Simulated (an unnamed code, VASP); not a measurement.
# Two plane-wave programs on In3BiP2

```xyz
6
Lattice="-2.1782 6.5526 3.0923 2.1782 -6.5526 3.0923 2.1782 6.5526 -3.0923" Properties=species:S:1:pos:R:3 pbc="T T T"
P     0.0000    4.3268    0.0082
P     0.0000    8.7783    0.0082
In    2.1782    4.1693    1.4231
In    0.0000    2.3832    4.5154
In    2.1782    0.0000    1.8061
Bi    0.0000    0.0000   -0.0301
```

Alike in both runs: task single point; functional PBE; k mesh 8 × 8 × 8; occupations fermi-dirac, width 0.02 eV; no spin polarisation.

|  | VASP | unnamed code |
| --- | --- | --- |
| version | VASP 6.6.1 | unnamed code |
| potentials or method | VASP PAW PBE potentials, release 64 (P, In_d, Bi_d) | plane waves, PAW |
| plane-wave cutoff (eV) | 520 | 420 |
| valence electrons in the cell | 64 | 64 |

|  | VASP | unnamed code | unnamed code less VASP |
| --- | --- | --- | --- |
| pressure (GPa) | 1.6 | 1.6 | +0.04 |
| rms of the force components (eV/Å) | 0.024 | 0.023 | -0.0005 |

With one functional, cell and mesh, what is left measures potentials, basis and numerics.

Spin-orbit coupling is off throughout.

Cost of the runs:

- unnamed code: 37 s of wall time on 2 threads of an AMD EPYC 7R13 (Zen 3), started by `dft run input.yaml --threads 2 --pin off --max-ram 20275MiB --backend cpu --events-out ev --progress --plain --runs-dir out`.

Each run was timed once on a host shared with other jobs, which can slow it. A time includes anything else that the run computed. The unnamed code was a development build.
